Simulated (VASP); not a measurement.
# RuCNO: single point with PBE

The system is RuCNO.

```
Ru C N O
1.0
     2.53454   -2.66470    0.00000
     2.53454    2.66470    0.00000
     0.00000    0.00000    3.78544
Ru C N O
1 1 1 1
Cartesian
  0.0000 0.0000 0.0000
  2.5345 0.0000 0.0000
  0.0000 0.0000 1.8927
  2.5345 0.0000 1.8927
```

This cell differs from its parent crystal: Ag replaced by Ru, lengths x 1.002, strained.

```
Program                : VASP 6.6.1
Task                   : single point
Functional             : PBE
Potentials or basis    : VASP PAW PBE potentials, release 64 (Ru_pv, C, N, O)
Cutoff                 : 520 eV
k mesh                 : 6 × 6 × 6
Occupations            : gaussian, width 0.1 eV
Spin                   : collinear spin, ferromagnetic start
Starting moments       : [1.0, 0.0, 0.0, 0.0] μB
Dipole correction      : no
Further INCAR settings : ALGO = Normal; EDIFF = 1e-07; NBANDS = 26
```

```
Pressure                                              : -27.1 GPa
Net moment                                            : 0.00 μB per cell
Valence electrons inside the program's atomic spheres : Ru 12.37; C 1.98; N 3.54; O 4.73
```

Stress tensor (GPa, compression positive):
```
-21.43   0.00   0.00
  0.00 -17.62   0.00
  0.00   0.00 -42.11
```

Levels at points of the mesh, in eV from the Fermi level:
Spin up:
| k point | band 10 | band 11 | band 12 | band 13 | band 14 | band 15 | band 16 | band 17 | band 18 | band 19 |
| --- | --- | --- | --- | --- | --- | --- | --- | --- | --- | --- |
| (0.00, 0.00, 0.00) | -1.80 | -1.70 | -1.29 | -1.26 | -0.90 | -0.39 | 0.03 | 0.67 | 1.48 | 1.58 |
| (0.50, 0.00, 0.00) | -1.85 | -1.83 | -1.38 | -1.28 | -1.19 | -0.74 | -0.56 | 0.12 | 3.00 | 3.65 |
| (0.50, 0.50, 0.00) | -1.74 | -1.59 | -1.59 | -0.27 | -0.14 | 0.00 | 0.24 | 0.50 | 0.88 | 1.01 |
| (0.00, 0.00, 0.50) | -1.69 | -0.97 | -0.85 | -0.74 | -0.13 | -0.13 | 0.06 | 2.43 | 2.72 | 2.79 |
| (0.50, 0.00, 0.50) | -3.54 | -2.74 | -1.70 | -1.48 | -0.13 | 0.71 | 2.16 | 2.63 | 3.14 | 3.19 |
| (0.50, 0.50, 0.50) | -1.51 | -1.45 | -0.80 | -0.76 | -0.63 | -0.25 | 1.74 | 2.39 | 2.69 | 2.73 |
Spin down:
| k point | band 10 | band 11 | band 12 | band 13 | band 14 | band 15 | band 16 | band 17 | band 18 | band 19 |
| --- | --- | --- | --- | --- | --- | --- | --- | --- | --- | --- |
| (0.00, 0.00, 0.00) | -1.80 | -1.70 | -1.29 | -1.26 | -0.90 | -0.39 | 0.03 | 0.67 | 1.48 | 1.58 |
| (0.50, 0.00, 0.00) | -1.85 | -1.83 | -1.38 | -1.28 | -1.19 | -0.74 | -0.56 | 0.12 | 3.00 | 3.65 |
| (0.50, 0.50, 0.00) | -1.74 | -1.60 | -1.59 | -0.27 | -0.14 | 0.00 | 0.24 | 0.50 | 0.88 | 1.01 |
| (0.00, 0.00, 0.50) | -1.69 | -0.97 | -0.85 | -0.74 | -0.13 | -0.13 | 0.06 | 2.43 | 2.72 | 2.79 |
| (0.50, 0.00, 0.50) | -3.54 | -2.74 | -1.70 | -1.48 | -0.13 | 0.71 | 2.16 | 2.63 | 3.14 | 3.19 |
| (0.50, 0.50, 0.50) | -1.51 | -1.45 | -0.80 | -0.76 | -0.63 | -0.25 | 1.74 | 2.39 | 2.69 | 2.73 |

Run time: 8.6 min on 1 thread of AMD EPYC 7R13, with other jobs on the host, peak memory 0.22 GiB.

Caveat: the cell differs from its parent crystal (Ag replaced by Ru, lengths x 1.002, strained).
